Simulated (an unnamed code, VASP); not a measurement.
# One calculation of SnTe, two programs

POSCAR

```
SnTe
1.0
   -0.0908697655      3.1622471869      3.1622471869
    3.1622471869     -0.0908697655      3.1622471869
    3.1622471869      3.1622471869     -0.0908697655
Sn Te
1 1
Direct
    0.0000000000      0.0000000000      0.0000000000
    0.5000000000      0.5000000000      0.5000000000
```

Contents of INCAR.step1:

```
SYSTEM = SnTe
PREC = Accurate
ENCUT = 520
ISMEAR = -1
SIGMA = 0.02
LREAL = .False.
LASPH = .True.
NELM = 150
LNONCOLLINEAR = .True.
MAGMOM = 0 0 0 0 0 0
LSORBIT = .True.
GGA_COMPAT = .False.
NBANDS = 32
GGA = PE
ALGO = Normal
EDIFF = 1E-4
LWAVE = .True.
LCHARG = .False.
```

Contents of INCAR.step2:

```
SYSTEM = SnTe
PREC = Accurate
ENCUT = 520
EDIFF = 1E-6
ISMEAR = -1
SIGMA = 0.02
LREAL = .False.
LASPH = .True.
NELM = 150
ALGO = Normal
ISIF = 2
LWAVE = .False.
LCHARG = .True.
LNONCOLLINEAR = .True.
MAGMOM = 0 0 0 0 0 0
LORBIT = 11
LSORBIT = .True.
GGA_COMPAT = .False.
LORBMOM = .True.
METAGGA = R2SCAN
LMIXTAU = .True.
LVHAR = .True.
NBANDS = 32
ISTART = 1
```

Contents of KPOINTS:

```
regular mesh
0
Gamma
  8 8 8
  0 0 0
```

Input for the unnamed code:

```yaml
crystal:
  lattice:
    - [-0.0908697655, 3.1622471869, 3.1622471869]
    - [3.1622471869, -0.0908697655, 3.1622471869]
    - [3.1622471869, 3.1622471869, -0.0908697655]
  atoms:
    - { symbol: Sn, position: [0.0, 0.0, 0.0] }
    - { symbol: Te, position: [0.5, 0.5, 0.5] }
kpoints:
  mp_grid: { grid: [8, 8, 8] }
  band_path:
    path:
      - [0.0, 0.0, 0.0]
      - [0.5, 0.0, 0.5]
      - [0.625, 0.25, 0.625]
      - [0.375, 0.375, 0.75]
      - [0.5, 0.5, 0.5]
      - [0.5, 0.25, 0.75]
      - [0.0, 0.0, 0.5]
    npoints: 1
hamiltonian:
  xc: r2scan
scf:
  occupations: { method: fermi_dirac, width: 0.02 }
  n_extra_bands: 8
magnetization:
  noncollinear: true
  spin_orbit: true
output:
  forces: true
  stress: true
  eigenvalues: true
  write_density: true
  write_potential: true
  elf: true
  volumetric_format: npy
```

Change from the starting cell: epitaxial_111 strain +2.0%.

Alike in both runs: task single point; functional r2SCAN; k mesh 8 × 8 × 8; occupations fermi-dirac, width 0.02 eV; non-collinear spin, spin-orbit coupling.

|  | VASP | unnamed code |
| --- | --- | --- |
| version | VASP 6.6.1 | unnamed code |
| potentials or method | VASP PAW PBE potentials, release 64 (Sn_d, Te) | plane waves, PAW |
| plane-wave cutoff (eV) | 520 | 500 |
| valence electrons in the cell | 20 | 30 |

|  | VASP | unnamed code | unnamed code less VASP |
| --- | --- | --- | --- |
| pressure (GPa) | -0.9 | -0.9 | -0.01 |
| traceless stress, the component that is largest in VASP (GPa) | 0.44 | 0.44 | 0.000 |

VASP's potentials were made for PBE, not for r2SCAN. VASP's potentials hold 20 valence electrons a cell and the unnamed code's 30, so a difference there can come from the potentials and not from the codes.

Cost of the runs:

|  | unnamed code | VASP |
| --- | --- | --- |
| wall time | 16 s | not given |
| run on | 2 threads | 1 core |
| processor | AMD EPYC 7R13 (Zen 3) | Intel Xeon 6975P-C (Granite Rapids) |
| GPUs | 1 NVIDIA H100 GPU | none |
| launch command | not recorded | `mpirun -np 1 vasp_ncl > vasp.out` |

Each run was timed once on a host shared with other jobs, which can slow it. A time includes anything else that the run computed. The unnamed code was a development build. These times show the scale of the cost.
